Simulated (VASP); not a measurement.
Set up this calculation in VASP 6.6.1, as the native input.

```
Task                   : single point
Functional             : PBE
Potentials or basis    : VASP PAW PBE potentials, release 64 (Sn_d, Ag)
Cutoff                 : 500 eV
k mesh                 : 10 × 10 × 10
Occupations            : fermi-dirac, width 0.1 eV
Spin                   : no spin polarisation
Dipole correction      : no
Further INCAR settings : ALGO = Normal; EDIFF = 1e-06; NBANDS = 20
```

The structure of AgSn lies in POSCAR:

```
AgSn
1.0
    0.0000000000      2.8535630000      2.8535630000
    2.8535630000      0.0000000000      2.8535630000
    2.8535630000      2.8535630000      0.0000000000
Sn Ag
1 1
Direct
    0.0000000000      0.0000000000      0.0000000000
    0.5000000000      0.5000000000      0.5000000000
```

These files were run (other wordings do the same):

INCAR

```
PREC = Accurate ; ENCUT = 500
EDIFF = 1E-6 ; ISMEAR = -1
SIGMA = 0.1 ; LREAL = F
LASPH = T ; NELM = 120
ALGO = Normal ; ISIF = 2
LWAVE = F ; LCHARG = F
GGA = PE ; NBANDS = 20
GGA_COMPAT = F
```

KPOINTS

```
regular mesh
0
Gamma
  10 10 10
```

Potentials or basis: VASP PAW PBE potentials, release 64 (Sn_d, Ag).

Run with:

```sh
$ cat potpaw_PBE.64/Sn_d/POTCAR potpaw_PBE.64/Ag/POTCAR > POTCAR
$ mpirun -np 1 vasp_std > vasp.out
```

It gave:

```json
{
 "Pressure": "3.2 GPa",
 "Band gap on the k mesh": "zero (an odd number of electrons rules out a gap without spin polarisation)"
}
```

Caveat: the cell stands under pressure; spin-orbit coupling is left out, which moves the levels of the heavy elements.

Wall time 33 s on 1 thread of Intel Xeon 8481C (shared host), peak memory 0.19 GiB.
